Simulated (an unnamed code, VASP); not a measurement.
Zr3NbTe2: VASP beside the unnamed code

```
CELL_PARAMETERS angstrom
5.88392 0.00000 0.00000
-2.94196 5.09562 0.00000
0.00000 0.00000 4.74726
ATOMIC_POSITIONS crystal
Zr 0.50000 0.00000 0.50000
Zr 0.50000 0.50000 0.50000
Zr 0.00000 0.50000 0.50000
Nb 0.00000 0.00000 0.00000
Te 0.33333 0.66667 0.00000
Te 0.66667 0.33333 0.00000
```

Change from the starting cell: species swapped into the LaB2Ir3 type (P6/mmm, No. 191).

Alike in both runs: functional PBE; k mesh 3 × 3 × 6; occupations gaussian, width 0.1 eV; no spin polarisation.

The unnamed code relaxed the structure, and its values are those at the end. VASP's run is a single point on that final structure, the one shown.

|  | VASP | unnamed code |
| --- | --- | --- |
| version | VASP 6.6.1 | unnamed code |
| potentials or method | VASP PAW PBE potentials, release 64 (Zr_sv, Nb_sv, Te) | scalar-relativistic, plane waves, PAW |
| plane-wave cutoff (eV) | 520 | 420 |
| valence electrons in the cell | 61 | 81 |

|  | VASP | unnamed code | unnamed code less VASP |
| --- | --- | --- | --- |
| gap on the k mesh at the Fermi level (eV) | none | none | - |
| pressure (GPa) | 0.1 | 0.1 | -0.02 |

A gap of «none» marks a metal or a gap that the smearing closes. VASP's potentials hold 61 valence electrons a cell and the unnamed code's 81, so a difference there can come from the potentials and not from the codes.

The k mesh is coarse, so the values compare programs but aren't converged. Spin-orbit coupling is off throughout.

How long it took:

- unnamed code: 36 s of wall time on 1 thread of an Intel Xeon 6975P-C (Granite Rapids), started by `dft run input.yaml --threads 1 --pin off --max-ram 2560MiB --backend cpu --events-out ev --progress --plain --runs-dir out`.

Each time is that of a single run on a shared host, so it is rough. The unnamed code's time covers its whole relaxation, of 12 steps. The unnamed code was a development build.
